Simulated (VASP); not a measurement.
**MgIn2N2: single point with PBE**

The system is MgIn2N2.

```
Mg In N
1.0
     1.67015    0.96426    7.77249
    -1.67015    0.96426    7.77249
     0.00000   -1.92852    7.77249
Mg In N
1 2 2
Cartesian
  0.0000 0.0000 0.0000
  0.0000 0.0000 10.2365
  0.0000 0.0000 13.0810
  0.0000 0.0000 6.4654
  0.0000 0.0000 16.8521
```

| Property | Result |
| --- | --- |
| Program | VASP 6.6.1 |
| Task | single point |
| Functional | PBE |
| Potentials or basis | VASP PAW PBE potentials, release 64 (Mg, In_d, N) |
| Cutoff | 600 eV |
| k mesh | 3 × 3 × 3 |
| Occupations | tetrahedron |
| Spin | no spin polarisation |
| Dipole correction | no |
| Further INCAR settings | ALGO = Normal; EDIFF = 1e-06; NBANDS = 27 |

The pressure is 0.0 GPa, the largest force is 0.109 eV/Å and the band gap on the k mesh is 1.16 eV.

Forces in eV/Å, atoms in the order of the input:
```
Mg   0.000  0.000  0.000
In   0.000  0.000 -0.109
In   0.000  0.000  0.109
N    0.000  0.000  0.069
N    0.000  0.000 -0.069
```

Stress tensor (GPa, compression positive):
```
 0.68  0.00  0.00
 0.00  0.68  0.00
 0.00  0.00 -1.37
```

Levels at points of the mesh, in eV from the valence-band top:
| k point | band 15 | band 16 | band 17 | band 18 | band 19 | band 20 | band 21 | band 22 | band 23 | band 24 |
| --- | --- | --- | --- | --- | --- | --- | --- | --- | --- | --- |
| (0.00, 0.00, 0.00) | -1.95 | -0.30 | -0.30 | -0.02 | -0.02 | 2.27 | 3.19 | 5.78 | 9.05 | 9.05 |

It took 82 s on 1 thread of Intel Xeon 8481C, on a shared host, peak memory 0.54 GiB.

Caveat: the k points lie up to 0.73 Å⁻¹ apart; spin-orbit coupling is left out, which moves the levels of the heavy elements. A k mesh can miss the band edges.
